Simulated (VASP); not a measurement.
Here is a VASP 6.6.1 calculation.

The input INCAR:

```
  PREC = Accurate
  ENCUT = 500
  EDIFF = 1E-7
  ISMEAR = -1
  SIGMA = 0.05
  LREAL = False
  LASPH = True
  NELM = 120
  ALGO = Normal
  ISIF = 3
  LWAVE = False
  LCHARG = False
  GGA = CA
  IBRION = 2
  NSW = 60
  EDIFFG = -0.03
  GGA_COMPAT = False
  NELMIN = 4
```

KPOINTS

```
regular mesh
0
Gamma
  7 7 7
```

Contents of POSCAR:

```
SbPd3
1.0
    0.0000000000      3.1938781700      3.1938781700
    3.1938781700      0.0000000000      3.1938781700
    3.1938781700      3.1938781700      0.0000000000
Sb Pd
1 3
Direct
    0.5000000000      0.5000000000      0.5000000000
    0.7500000000      0.7500000000      0.7500000000
    0.2500000000      0.2500000000      0.2500000000
    0.0000000000      0.0000000000      0.0000000000
```

Potentials or basis: VASP PAW LDA potentials, release 64 (Sb, Pd).

The run is started by

```sh
$ cat potpaw_LDA.64/Sb/POTCAR potpaw_LDA.64/Pd/POTCAR > POTCAR
$ mpirun -np 1 vasp_std > vasp.out
```

Task: Predict the space group after relaxing (to 0.1 Å).

Result: Fm-3m (No. 225).

Task: Predict the relaxed volume.

Result: 15.57 Å³/atom.

Final structure:
```yaml
crystal:
  lattice:
    - [0.00000, 3.14581, 3.14581]
    - [3.14581, 0.00000, 3.14581]
    - [3.14581, 3.14581, 0.00000]
  atoms:
    - { symbol: Sb, position: [0.50000, 0.50000, 0.50000] }
    - { symbol: Pd, position: [0.75000, 0.75000, 0.75000] }
    - { symbol: Pd, position: [0.25000, 0.25000, 0.25000] }
    - { symbol: Pd, position: [0.00000, 0.00000, 0.00000] }
```

The LDA cell relaxation behind this (4 atoms in its input) needed 57 s on one MPI rank of Intel Xeon 8481C. The host was shared with other jobs, which can slow a run.
